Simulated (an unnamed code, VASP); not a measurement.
**SnTe in VASP and in the unnamed code**

```
Sn Te
1.0
     5.05265    0.00000    0.00000
    -2.52633    4.37572    0.00000
     0.00000    0.00000    6.04890
Sn Te
2 2
Direct
  0.33333 0.66667 0.93813
  0.66667 0.33333 0.43813
  0.33333 0.66667 0.43787
  0.66667 0.33333 0.93787
```

Change from the starting cell: volume scaled by 0.8, LAPW.

Alike in both runs: task single point; functional PBE; k mesh 9 × 9 × 5; occupations fermi-dirac, width 0.05 eV; no spin polarisation.

```csv
,VASP,unnamed code
version,VASP 6.6.1,unnamed code
potentials or method,"VASP PAW PBE potentials, release 64 (Sn_d, Te), cutoff 500 eV","all-electron LAPW, scalar-relativistic"
```

```csv
,VASP,unnamed code,unnamed code less VASP
pressure (GPa),10.0,10.0,+0.01
"traceless stress, the component that is largest in VASP (GPa)",0.08,0.07,-0.008
```

The unnamed code ran all-electron here, and VASP with PAW potentials.

Neither program's run includes spin-orbit coupling.

Cost of the runs:

|  | VASP | unnamed code |
| --- | --- | --- |
| wall time | not given | 54 s |
| run on | 1 core | 1 thread |
| processor | Intel Xeon 8259CL | Intel Xeon Platinum 8488C (Sapphire Rapids) |
| launch command | `mpirun -np 1 vasp_std > vasp.out` | `dft run input.yaml --threads 1 --pin off --max-ram 3072MiB --backend cpu --events-out ev --progress --plain --runs-dir out` |

Each time is that of a single run on a host shared with other jobs, which can slow it. A time includes anything else that the run computed. The unnamed code was a development build.
